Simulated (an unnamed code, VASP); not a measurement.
**Two plane-wave programs on AlAs**

```xyz
2
Lattice="-0.0236 2.8207 2.8207 2.8207 -0.0236 2.8207 2.8207 2.8207 -0.0236" Properties=species:S:1:pos:R:3 pbc="T T T"
Al   -0.0037   -0.0037   -0.0037
As    1.4081    1.4081    1.4081
```

Change from the starting cell: strained cell.

Alike in both runs: functional PBEsol; k mesh 9 × 9 × 9; occupations gaussian, width 0.02 eV; no spin polarisation.

The unnamed code relaxed the structure, and its values are those at the end. VASP's run is a single point on that final structure, the one shown.

|  | VASP | unnamed code |
| --- | --- | --- |
| version | VASP 6.6.1 | unnamed code |
| potentials or method | VASP PAW PBE potentials, release 64 (Al, As), cutoff 500 eV | scalar-relativistic, plane waves, PAW |
| valence electrons in the cell | 8 | 18 |

The unnamed code gave:

| Quantity | Value |
| --- | --- |
| gap on the k mesh at the Fermi level (eV) | 1.33 |
| least direct gap on the mesh (eV) | 1.87 |
| pressure (GPa) | 0.4 |

Question: Estimate VASP's values.

Answer: gap on the k mesh at the Fermi level (eV): 1.32; least direct gap on the mesh (eV): 1.89; pressure (GPa): 0.6.

VASP's potentials were made for PBE, not for PBEsol. VASP's potentials hold 8 valence electrons a cell and the unnamed code's 18, so a difference there can come from the potentials and not from the codes. The unnamed code's warnings: stress scf threshold loose.

Cost of the runs:

|  | unnamed code | VASP |
| --- | --- | --- |
| wall time | 6.3 s | not given |
| run on | 2 threads | 1 core |
| processor | Intel Xeon at 2.3 GHz | AMD EPYC 7R13 |
| launch command | `dft run input.yaml --threads 2 --pin off --max-ram 6144MiB --backend cpu --events-out ev --progress --plain --runs-dir out` | `mpirun -np 1 vasp_std > vasp.out` |

Each run was timed once on a shared host, so it is rough. The unnamed code's time covers its whole relaxation, of 4 steps. The unnamed code was a development build.
